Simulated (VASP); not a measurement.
# PbS (Fm-3m) in VASP: relaxation of cell and atoms with PBE

Aim: the relaxation of cell and atoms of PbS with PBE.

Program: VASP 6.6.1. These are calculated values, not measurements. Logs are shortened: lines on timing, memory, paths and dates and some standing lists are left out, and cuts for length are marked.

## 1. The cell of the first run

The structure is cubic, space group Fm-3m (No. 225). Conventional cell: a = 6.009 Å, b = 6.009 Å, c = 6.009 Å, α = 90.00°, β = 90.00°, γ = 90.00°. Pb (site symmetry m-3m) has 6 S at 3.00 Å within 4.0 Å. Within 4.0 Å of S (site symmetry m-3m) lie 6 Pb at 3.00 Å.

## 2. Relaxation of cell and atoms, PBE

INCAR

```
ALGO     = Normal         # electronic algorithm
EDIFF    = 1E-7           # SCF threshold, eV
EDIFFG   = -0.001         # ionic threshold
ENCUT    = 500            # plane-wave cutoff, eV
GGA      = PE             # functional
GGA_COMPAT= F            
IBRION   = 2              # ionic algorithm
ISIF     = 3              # what is computed and relaxed
ISMEAR   = 0              # smearing method
LASPH    = T              # aspherical terms in the spheres
LCHARG   = F              # write CHGCAR
LREAL    = F              # projectors in reciprocal space
LWAVE    = F              # write WAVECAR
NELM     = 120            # most SCF steps
NELMIN   = 4            
NSW      = 80             # ionic steps
PREC     = Accurate       # precision mode
SIGMA    = 0.01           # smearing width, eV
```

KPOINTS

```
k-points
0
Gamma
  10 10 10
```

POSCAR

```
PbS
1.0
    0.0000000000      3.0045094977      3.0045094977
    3.0045094977      0.0000000000      3.0045094977
    3.0045094977      3.0045094977      0.0000000000
Pb S
1 1
Direct
    0.0000000000      0.0000000000      0.0000000000
    0.5000000000      0.5000000000      0.5000000000
```

Potentials or basis: VASP PAW PBE potentials, release 64 (Pb_d, S).

Command:

```bash
> cat potpaw_PBE.64/Pb_d/POTCAR potpaw_PBE.64/S/POTCAR > POTCAR
> mpirun -np 1 vasp_std > vasp.out
```

OUTCAR:

```text
EDIFF = 1E-7
   EDIFFG = -0.001
   ENCUT = 500
   GGA = PE
   IBRION = 2
   ISIF = 3
   ISMEAR = 0
   LASPH = T
   LREAL = F
   NELM = 120
   NELMIN = 4
   NSW = 80
   PREC = Accurate

 ion  position               nearest neighbor table
   1  0.000  0.000  0.000-   2 3.00   2 3.00   2 3.00   2 3.00   2 3.00   2 3.00
   2  0.500  0.500  0.500-   1 3.00   1 3.00   1 3.00   1 3.00   1 3.00   1 3.00

  LATTYP: Found a face centered cubic cell.
 ALAT       =     6.0090189954

  Lattice vectors:

 A1 = (   0.0000000000,   3.0045094977,   3.0045094977)
 A2 = (   3.0045094977,   0.0000000000,   3.0045094977)
 A3 = (   3.0045094977,   3.0045094977,   0.0000000000)

Analysis of symmetry for initial positions (statically):
=====================================================================
 Subroutine PRICEL returns:
 Original cell was already a primitive cell.

 Routine SETGRP: Setting up the symmetry group for a
 face centered cubic supercell.

 Subroutine GETGRP returns: Found 48 space group operations
 (whereof 48 operations were pure point group operations)
 out of a pool of 48 trial point group operations.

The static configuration has the point symmetry O_h .

Analysis of symmetry for dynamics (positions and initial velocities):
=====================================================================
 Subroutine PRICEL returns:
 Original cell was already a primitive cell.

 Routine SETGRP: Setting up the symmetry group for a
 face centered cubic supercell.

 Subroutine GETGRP returns: Found 48 space group operations
 (whereof 48 operations were pure point group operations)
 out of a pool of 48 trial point group operations.

The dynamic configuration has the point symmetry O_h .

 Subroutine INISYM returns: Found 48 space group operations
 (whereof 48 operations are pure point group operations),
 and found     1 'primitive' translations

----------------------------------------------------------------------------------------

                                     Primitive cell

  volume of cell :      54.2439

  direct lattice vectors                    reciprocal lattice vectors
     0.000000000  3.004509498  3.004509498    -0.166416515  0.166416515  0.166416515
     3.004509498  0.000000000  3.004509498     0.166416515 -0.166416515  0.166416515
     3.004509498  3.004509498  0.000000000     0.166416515  0.166416515 -0.166416515

  length of vectors
     4.249018080  4.249018080  4.249018080     0.288241859  0.288241859  0.288241859

  position of ions in fractional coordinates (direct lattice)
     0.000000000  0.000000000  0.000000000
     0.500000000  0.500000000  0.500000000

  ion indices of the primitive-cell ions
   primitive index   ion index
                 1           1
                 2           2

----------------------------------------------------------------------------------------

 KPOINTS: k-points

Automatic generation of k-mesh.
 Grid dimensions read from file:
 generate k-points for:   10   10   10

 Generating k-lattice:

  Cartesian coordinates                     Fractional coordinates (reciprocal lattice)
    -0.016641652  0.016641652  0.016641652     0.100000000  0.000000000  0.000000000
     0.016641652 -0.016641652  0.016641652     0.000000000  0.100000000  0.000000000
     0.016641652  0.016641652 -0.016641652     0.000000000  0.000000000  0.100000000

  Length of vectors
     0.028824186  0.028824186  0.028824186

  Shift w.r.t. Gamma in fractional coordinates (k-lattice)
     0.000000000  0.000000000  0.000000000

 Subroutine IBZKPT returns following result:
 ===========================================

 Found     47 irreducible k-points:

 Following reciprocal coordinates:
            Coordinates               Weight
  0.000000  0.000000  0.000000      1.000000
  0.100000  0.000000  0.000000      8.000000
  0.200000  0.000000  0.000000      8.000000
  0.300000  0.000000  0.000000      8.000000
  0.400000  0.000000  0.000000      8.000000
  0.500000  0.000000  0.000000      4.000000
[... 16 lines left out ...]
  0.300000  0.300000  0.000000      6.000000
  0.400000  0.300000  0.000000     24.000000
 [... further k-points ...]
   k-points           NKPTS =     47   k-points in BZ     NKDIM =     47   number of bands    NBANDS=     14
   number of dos      NEDOS =    301   number of ions     NIONS =      2
   total plane-waves  NPLWV =  32768
   dimension x,y,z NGX =    32 NGY =   32 NGZ =   32
   dimension x,y,z NGXF=    64 NGYF=   64 NGZF=   64
   ions per type =               1   1
   NGX,Y,Z   is equivalent  to a cutoff of  12.52, 12.52, 12.52 a.u.
   NGXF,Y,Z  is equivalent  to a cutoff of  25.04, 25.04, 25.04 a.u.
 SYSTEM =  unknown system
   PREC   = accura    normal or accurate (medium, high low for compatibility)
   ISTART =      0    job   : 0-new  1-cont  2-samecut
   ICHARG =      2    charge: 1-file 2-atom 10-const
   ISPIN  =      1    spin polarized calculation?
   LNONCOLLINEAR =      F non collinear calculations
   LSORBIT =      F    spin-orbit coupling
   LASPH  =      T    aspherical Exc in radial PAW
   ENCUT  =  500.0 eV  36.75 Ry    6.06 a.u.   7.75  7.75  7.75*2*pi/ulx,y,z
   NELM   =    120;   NELMIN=  4; NELMDL= -5     # of ELM steps
   EDIFF  = 0.1E-06   stopping-criterion for ELM
   LREAL  =      F    real-space projection
   EDIFFG = -.1E-02   stopping-criterion for IOM
   NSW    =     80    number of steps for IOM
   IBRION =      2    ionic relax: 0-MD 1-quasi-New 2-CG
   NFREE  =      1    steps in history (QN), initial steepest desc. (CG)
   ISIF   =      3    stress and relaxation
   ISYM   =      2    0-nonsym 1-usesym 2-fastsym
   POTIM  = 0.5000    time-step for ionic-motion
   TEBEG  =    0.0;   TEEND  =   0.0 temperature during run
   PSTRESS=    0.0 pullay stress
   NELECT =      20.0000    total number of electrons
   NUPDOWN=      -1.0000    fix difference up-down
   EMIN   =  10.00;   EMAX   =-10.00  energy-range for DOS
   EFERMI =   0.00;   METHOD = LEGACY
   ISMEAR =     0;   SIGMA  =   0.01  broadening in eV -4-tet -1-fermi 0-gaus
   EFERMI_NEDOS =   21; number of points for ismear=-14 and -15
   IALGO  =     38    algorithm
   IMIX   =      4    mixing-type and parameters
     AMIX     =   0.40;   BMIX     =  1.00
     AMIX_MAG =   1.60;   BMIX_MAG =  1.00
  volume/ion in A,a.u.               =      27.12       183.03
  Fermi-wavevector in a.u.,A,eV,Ry     =   1.173909  2.218367 18.749689  1.378063
  Thomas-Fermi vector in A             =   2.310315
   LORBIT       =      0    0 simple, 1 ext, 2 COOP (PROOUT), +10 PAW based schemes
   GGA     = PE    functional components
   LHFCALC =     F    Hartree Fock is set to
   AEXX    =    0.0000 exact exchange contribution
   IVDW    =     0    specifies the selected vdW correction
   LEPSILON=     F    determine dielectric tensor
   LRPA    =     F    only Hartree local field effects (RPA)
 conjugate gradient relaxation of ions
 non-spin polarized calculation
 Gauss-broadening in eV      SIGMA  =   0.01
  energy-cutoff  :      500.00
  volume of cell :       54.24
 maximum number of plane-waves:      1411
   NGX = 15   NGY = 15   NGZ = 15

--------------------------------------- Ionic step        1  -------------------------------------------

 number of electron      20.0000003 magnetization

 Free energy of the ion-electron system (eV)
  ---------------------------------------------------
  ext. energy  EPLUGINS =         0.00000000
  ---------------------------------------------------
  free energy    TOTEN  =        -8.76946186 eV

  energy without entropy =       -8.76946186  energy(sigma->0) =       -8.76946186

------------------------ aborting loop because EDIFF is reached ----------------------------------------

  FORCE on cell =-STRESS in cart. coord.  units (eV):
  Direction    XX          YY          ZZ          XY          YZ          ZX
  --------------------------------------------------------------------------------------
  -------------------------------------------------------------------------------------
  Total       -0.0219890     -0.0219890     -0.0219890      0.0000000     -0.0000000     -0.0000000
  in kB       -0.6494795     -0.6494795     -0.6494795      0.0000000     -0.0000000     -0.0000000
  external PRESSURE =      -0.6494795 kB  Pullay stress =       0.0000000 kB
[... 57 lines left out ...]
  energy  without entropy=       -8.7694768037  energy(sigma->0) =       -8.76947680

--------------------------------------- Ionic step        3  -------------------------------------------

 number of electron      20.0000003 magnetization

 Free energy of the ion-electron system (eV)
  ---------------------------------------------------
  ext. energy  EPLUGINS =         0.00000000
  ---------------------------------------------------
  free energy    TOTEN  =        -8.76947745 eV

  energy without entropy =       -8.76947745  energy(sigma->0) =       -8.76947745

 E-fermi :   5.4141     XC(G=0):  -9.5062

 val. band max:        5.2989556324   @ k =   0.5000   0.0000   0.0000
 cond. band min:       5.7937773033   @ k =   0.5000   0.0000   0.0000
 fundamental gap:      0.4948216708
 Fermi energy:         5.4141354261

 k-point     1 :       0.0000    0.0000    0.0000
  band No.  band energies     occupation
      1     -11.4319      2.00000
      2     -11.4319      2.00000
      3     -11.4319      2.00000
      4     -11.4146      2.00000
      5     -11.4146      2.00000
      6      -7.9283      2.00000
      7      -0.7675      2.00000
      8       3.3481      2.00000
      9       3.3481      2.00000
     10       3.3481      2.00000
     11      10.4369      0.00000
     12      10.4369      0.00000
     13      10.4369      0.00000
     14      12.1610      0.00000
[... 375 lines left out ...]
 k-point    24 :       0.4000    0.3000    0.0000
  band No.  band energies     occupation
      1     -11.5003      2.00000
      2     -11.4459      2.00000
      3     -11.4029      2.00000
      4     -11.3924      2.00000
      5     -11.3877      2.00000
      6      -6.7806      2.00000
      7      -2.1566      2.00000
      8       1.9676      2.00000
      9       2.4466      2.00000
     10       2.6033      2.00000
     11       9.0609      0.00000
     12       9.6052      0.00000
     13      10.1968      0.00000
     14      10.6996      0.00000

 [... further k-points ...]

------------------------ aborting loop because EDIFF is reached ----------------------------------------

  FORCE on cell =-STRESS in cart. coord.  units (eV):
  Direction    XX          YY          ZZ          XY          YZ          ZX
  --------------------------------------------------------------------------------------
  -------------------------------------------------------------------------------------
  Total        0.0010481      0.0010481      0.0010481      0.0000000      0.0000000     -0.0000000
  in kB        0.0309984      0.0309984      0.0309984      0.0000000      0.0000000     -0.0000000
  external PRESSURE =       0.0309984 kB  Pullay stress =       0.0000000 kB
[... 17 lines left out ...]
  FREE ENERGIE OF THE ION-ELECTRON SYSTEM (eV)
  ---------------------------------------------------
  free  energy   TOTEN  =        -8.7694774537 eV

  energy  without entropy=       -8.7694774537  energy(sigma->0) =       -8.76947745

 reached required accuracy - stopping structural energy minimisation
```

Run time: 44 s. Hardware: 1 thread of Intel Xeon 8481C, shared host; peak memory 0.2 GiB.

What came out:

```yaml
Free_energy: -8.7695 eV
Relaxed_volume: 27.09 Å³/atom
Relaxed_cell: a = 4.247 Å, b = 4.247 Å, c = 4.247 Å, α = 60.00°, β = 60.00°, γ = 60.00°
Space_group_after_relaxing_to_0.1_Å: Fm-3m (No. 225)
Energy_gained_by_relaxing: 0.0 meV/atom
Ionic_steps: 3
Pressure_after_relaxing: 0.0 GPa
Band_gap_on_the_k_mesh: 0.49 eV
```

Final structure:
```xyz
2
Lattice="0.0000 3.0032 3.0032 3.0032 0.0000 3.0032 3.0032 3.0032 0.0000" Properties=species:S:1:pos:R:3 pbc="T T T"
Pb    0.0000    0.0000    0.0000
S     3.0032    3.0032    3.0032
```

Caveat: spin-orbit coupling is left out, which moves the levels of the heavy elements. A k mesh can miss the band edges.
